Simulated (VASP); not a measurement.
The system is CuI.

```
Cu I
1.0
     0.00000    2.83402    3.24878
     2.83402    0.00000    3.24878
     2.83402    2.83402    0.00000
Cu I
1 1
Direct
  0.00000 0.00000 0.00000
  0.25000 0.25000 0.25000
```

This cell differs from its parent crystal: epitaxial xy strain -5.9%.

Base run:

```yaml
Program: VASP 6.6.1
Functional: HSE06
Potentials_or_basis: VASP PAW PBE potentials, release 64 (Cu, I)
Cutoff: 520 eV
k_mesh: 6 × 6 × 6
Occupations: gaussian, width 0.01 eV
Spin: no spin polarisation
```

Its results: band gap on the k mesh 2.58 eV; pressure 3.2 GPa.

**Question.** The run is repeated on the same cell with these changes: functional from HSE06 to r2SCAN; k mesh from 6 × 6 × 6 to 8 × 8 × 8. What comes out?

**Answer.** Band gap on the k mesh 1.69 eV; pressure 2.0 GPa.

Several settings changed at once.

Caveats: the PAW data sets were made with another functional, which shifts forces and pressure a little; spin-orbit coupling is left out, which moves the levels of the heavy elements; the cell stands under pressure (at least some runs).

Wall times with 2 atoms in the input: r2SCAN single point, 72 s; HSE06 single point, 58 min. They ran on one MPI rank of Intel Xeon 6975P-C (Granite Rapids). Launch command: `mpirun -np 1 vasp_std > vasp.out`. This isn't a like-for-like benchmark. The hosts were shared with other jobs, which can slow a run.
